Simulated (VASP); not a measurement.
# BN (P1) in VASP: single point with PBEsol

Aim: the single point of BN with PBEsol.

All numbers are computed with VASP 6.6.1; they aren't measurements. Logs are shortened: lines on timing, memory, paths and dates and some standing lists are left out, and cuts for length are marked.

### 1 The cell of the first run

The typed cell holds 32 atoms: a = 5.088 Å, b = 5.088 Å, c = 8.416 Å, α = 90.00°, β = 90.00°, γ = 120.00°.

### 2 Single point, PBEsol

The input, INCAR:

```
ALGO = Normal
EDIFF = 1E-6
ENCUT = 520
GGA = PS
ISIF = 2
ISMEAR = -1
LASPH = T
LCHARG = F
LREAL = Auto
LWAVE = F
NBANDS = 86
NELM = 100
PREC = Accurate
SIGMA = 0.112
```

The input, KPOINTS:

```
k-points
0
Gamma
  6 6 2
```

The input, POSCAR:

```
BN
1.0
    5.0879000026      0.0000000000      0.0000000000
   -2.5439500013      4.4062506542      0.0000000000
    0.0000000000      0.0000000000      8.4156306725
B N
16 16
Direct
    0.1672742572      0.3503463877     -0.0045024552
    0.3465182634      0.1545377359      0.2419910140
    0.1694733590      0.3191259668      0.5088177187
    0.3342147437      0.1854522278      0.7569626387
    0.1461263323      0.8515761573     -0.0028126234
    0.3090556688      0.6575531506      0.2393717213
    0.1672248725      0.8166117369      0.4974619447
    0.3425403704      0.6869797562      0.7596016566
    0.6727865488      0.3296832418      0.0130582014
    0.8576614075      0.1690105848      0.2411987977
    0.6801979717      0.3343427589      0.4886508403
    0.8178867113      0.1533260482      0.7538514042
    0.6623556368      0.8270784588      0.0068947893
    0.8260715016      0.6775424810      0.2488117744
    0.6699084855      0.8231472253      0.4990535069
    0.8357469895      0.6636435894      0.7569833145
    0.1826491465      0.3126962373      0.1716786366
    0.3152515743      0.1354434976      0.4250051053
    0.1566341919      0.3475206293      0.6961582831
    0.3124630229      0.1786464416      0.9382466160
    0.1522901438      0.8339684436      0.1761736057
    0.3374389887      0.6585301717      0.4373446439
    0.1878212535      0.8591433618      0.6877271859
    0.3390945958      0.6832879553      0.9404666516
    0.6824536147      0.3417526868      0.1910731427
    0.8532954975      0.1748513783      0.4381548031
    0.6686617828      0.3311681778      0.6918814794
    0.8199747906      0.1561543031      0.9421487597
    0.6411230737      0.8162263753      0.1895129506
    0.8423702433      0.6738554461      0.4298594058
    0.6744788132      0.8271855793      0.6979341452
    0.8283395645      0.6536480164      0.9383731662
```

Potentials or basis: VASP PAW PBE potentials, release 64 (B, N).

Run with:

```sh
cat potpaw_PBE.64/B/POTCAR potpaw_PBE.64/N/POTCAR > POTCAR
mpirun -np 1 vasp_std > vasp.out
```

OUTCAR:

```text
EDIFF = 1E-6
   ENCUT = 520
   GGA = PS
   ISIF = 2
   ISMEAR = -1
   LASPH = T
   LREAL = Auto
   NELM = 100
   PREC = Accurate

 ion  position               nearest neighbor table
   1  0.167  0.350  0.995-  20 1.48  17 1.50  24 1.54  28 1.60
   2  0.347  0.155  0.242-  21 1.53  17 1.54  25 1.54  18 1.55
   3  0.169  0.319  0.509-  26 1.52  19 1.59  22 1.61  18 1.62
   4  0.334  0.185  0.757-  20 1.53  23 1.55  27 1.58  19 1.58
   5  0.146  0.852  0.997-  32 1.50  21 1.51  20 1.52  24 1.66
   6  0.309  0.658  0.239-  29 1.52  21 1.56  17 1.64  22 1.67
[... 24 lines left out ...]
  31  0.674  0.827  0.698-  16 1.52  12 1.52   8 1.56  15 1.67
  32  0.828  0.654  0.938-   5 1.50  16 1.53   9 1.56  13 1.60

  LATTYP: Found a hexagonal cell.
 ALAT       =     5.0879000026
 C/A-ratio  =     1.6540479703

  Lattice vectors:

 A1 = (   5.0879000026,   0.0000000000,   0.0000000000)
 A2 = (  -2.5439500013,   4.4062506542,   0.0000000000)
 A3 = (   0.0000000000,   0.0000000000,   8.4156306725)

Analysis of symmetry for initial positions (statically):
=====================================================================
 Subroutine PRICEL returns:
 Original cell was already a primitive cell.

 Routine SETGRP: Setting up the symmetry group for a
 hexagonal supercell.

 Subroutine GETGRP returns: Found  1 space group operations
 (whereof  1 operations were pure point group operations)
 out of a pool of 24 trial point group operations.

The static configuration has the point symmetry C_1 .

Analysis of symmetry for dynamics (positions and initial velocities):
=====================================================================
 Subroutine PRICEL returns:
 Original cell was already a primitive cell.

 Routine SETGRP: Setting up the symmetry group for a
 hexagonal supercell.

 Subroutine GETGRP returns: Found  1 space group operations
 (whereof  1 operations were pure point group operations)
 out of a pool of 24 trial point group operations.

The dynamic configuration has the point symmetry C_1 .

 Subroutine INISYM returns: Found  1 space group operations
 (whereof  1 operations are pure point group operations),
 and found     1 'primitive' translations

----------------------------------------------------------------------------------------

                                     Primitive cell

  volume of cell :     188.6663
[... 153 lines left out ...]
   IBRION =     -1    ionic relax: 0-MD 1-quasi-New 2-CG
   NFREE  =      0    steps in history (QN), initial steepest desc. (CG)
   ISIF   =      2    stress and relaxation
   ISYM   =      2    0-nonsym 1-usesym 2-fastsym
   POTIM  = 0.5000    time-step for ionic-motion
   TEBEG  =    0.0;   TEEND  =   0.0 temperature during run
   PSTRESS=    0.0 pullay stress
   NELECT =     128.0000    total number of electrons
   NUPDOWN=      -1.0000    fix difference up-down
   EMIN   =  10.00;   EMAX   =-10.00  energy-range for DOS
   EFERMI =   0.00;   METHOD = LEGACY
   ISMEAR =    -1;   SIGMA  =   0.11  broadening in eV -4-tet -1-fermi 0-gaus
   EFERMI_NEDOS =   21; number of points for ismear=-14 and -15
   IALGO  =     38    algorithm
   IMIX   =      4    mixing-type and parameters
     AMIX     =   0.40;   BMIX     =  1.00
     AMIX_MAG =   1.60;   BMIX_MAG =  1.00
  volume/ion in A,a.u.               =       5.90        39.79
  Fermi-wavevector in a.u.,A,eV,Ry     =   1.438512  2.718393 28.154745  2.069315
  Thomas-Fermi vector in A             =   2.557470
   LORBIT       =      0    0 simple, 1 ext, 2 COOP (PROOUT), +10 PAW based schemes
   GGA     = PS    functional components
   LHFCALC =     F    Hartree Fock is set to
   AEXX    =    0.0000 exact exchange contribution
   IVDW    =     0    specifies the selected vdW correction
   LEPSILON=     F    determine dielectric tensor
   LRPA    =     F    only Hartree local field effects (RPA)
 non-spin polarized calculation
  energy-cutoff  :      520.00
  volume of cell :      188.67
 maximum number of plane-waves:      5120
 NGX is ok and might be reduce to    40

 number of electron     127.9999998 magnetization

 Free energy of the ion-electron system (eV)
  ---------------------------------------------------
  ext. energy  EPLUGINS =         0.00000000
  ---------------------------------------------------
  free energy    TOTEN  =      -289.25521501 eV

  energy without entropy =     -289.25521501  energy(sigma->0) =     -289.25521501

 E-fermi :  10.0148     XC(G=0): -13.0213

 val. band max:        7.7689316164   @ k =   0.0000   0.0000   0.0000
 cond. band min:      12.3101381192   @ k =   0.3333   0.3333   0.0000
 fundamental gap:      4.5412065029
 Fermi energy:        10.0147578278

 k-point     1 :       0.0000    0.0000    0.0000
  band No.  band energies     occupation
      1     -13.0652      2.00000
      2     -11.5058      2.00000
      3     -11.3802      2.00000
      4      -9.0879      2.00000
      5      -8.9926      2.00000
      6      -8.9223      2.00000
[... 1885 lines left out ...]
     75      15.0754      0.00000
     76      15.2006      0.00000

 [... further k-points ...]

 [bands above 76 left out]

------------------------ aborting loop because EDIFF is reached ----------------------------------------

  FORCE on cell =-STRESS in cart. coord.  units (eV):
  Direction    XX          YY          ZZ          XY          YZ          ZX
  --------------------------------------------------------------------------------------
  -------------------------------------------------------------------------------------
  Total        1.5057373      1.6917392      4.8790889      0.2340301      0.3231511      0.0870856
  in kB       12.7869029     14.3664529     41.4338107      1.9874118      2.7442378      0.7395417
  external PRESSURE =      22.8623888 kB  Pullay stress =       0.0000000 kB

 VOLUME and BASIS-vectors are now :
 -----------------------------------------------------------------------------
  energy-cutoff  :      520.00
  volume of cell :      188.67
      direct lattice vectors                 reciprocal lattice vectors
     5.087900003  0.000000000  0.000000000     0.196544743  0.113475160  0.000000000
    -2.543950001  4.406250654  0.000000000     0.000000000  0.226950321  0.000000000
     0.000000000  0.000000000  8.415630673     0.000000000  0.000000000  0.118826507

 POSITION                                       TOTAL-FORCE (eV/Angst)
 -----------------------------------------------------------------------------------
     -0.04019      1.54371      8.37774        -0.271944     -1.067142     -0.193254
      1.36991      0.68093      2.03651        -1.422844      0.591716      0.907680
      0.05042      1.40615      4.28202        -0.261455      1.150200     -1.435636
      1.22867      0.81715      6.37032         0.148701     -0.445479     -1.469555
     -1.42289      3.75226      8.39196         2.636392     -1.047764     -0.331684
     -0.10034      2.89734      2.01446         1.900879     -0.672200      1.543044
[... 24 lines left out ...]
      1.32736      3.64479      5.87356        -1.074883      0.134308     -2.417359
      2.55166      2.88014      7.89700        -1.003545      0.823041      0.899246
 -----------------------------------------------------------------------------------
    total drift:                               -0.006037     -0.000764      0.005253

  FREE ENERGIE OF THE ION-ELECTRON SYSTEM (eV)
  ---------------------------------------------------
  free  energy   TOTEN  =      -289.2552150082 eV

  energy  without entropy=     -289.2552150076  energy(sigma->0) =     -289.25521501
```

Wall time 22 min (1 thread of Intel Xeon (Emerald Rapids), shared host); peak memory 0.55 GiB.

Results:

* Free energy: -289.2552 eV
* Pressure: 2.3 GPa
* Largest force: 5.505 eV/Å
* Band gap on the k mesh: 4.54 eV (least direct gap 5.57 eV)

Forces on the atoms (eV/Å):
```
B   -0.272 -1.067 -0.193
B   -1.423  0.592  0.908
B   -0.261  1.150 -1.436
B    0.149 -0.445 -1.470
B    2.636 -1.048 -0.332
B    1.901 -0.672  1.543
B    0.125  1.624  0.545
B   -0.287 -0.941 -1.503
B   -1.264  0.139 -2.731
B   -1.305 -0.615  1.804
B   -1.282 -0.915  1.540
B    0.694  1.595  0.331
B   -0.501  0.121 -1.129
B    0.862 -1.039  0.024
B   -0.446  1.259  0.484
B    0.857 -0.040 -1.243
N   -3.666  2.497  3.260
N    2.100  3.218  2.297
N    2.070 -0.960 -1.031
N    3.243 -0.594 -0.517
N    1.145 -0.784  1.724
N   -0.280 -0.711 -0.398
N   -1.242 -2.214  0.468
N   -1.346 -0.326 -0.067
N    0.534 -1.333 -0.349
N   -1.021 -1.651 -0.818
N   -0.867  0.839 -1.310
N    0.289  1.050  0.069
N    1.402  2.330 -0.681
N   -0.465 -2.017  1.726
N   -1.075  0.134 -2.417
N   -1.004  0.823  0.899
```

Stress tensor (GPa, compression positive):
```
1.28 0.20 0.07
0.20 1.44 0.27
0.07 0.27 4.14
```

Caveat: the atoms stand as in a frame of molecular dynamics; the structure was generated, so it needn't be the stable form of BN; the PAW data sets were made with another functional, which shifts forces and pressure a little. A k mesh can miss the band edges.
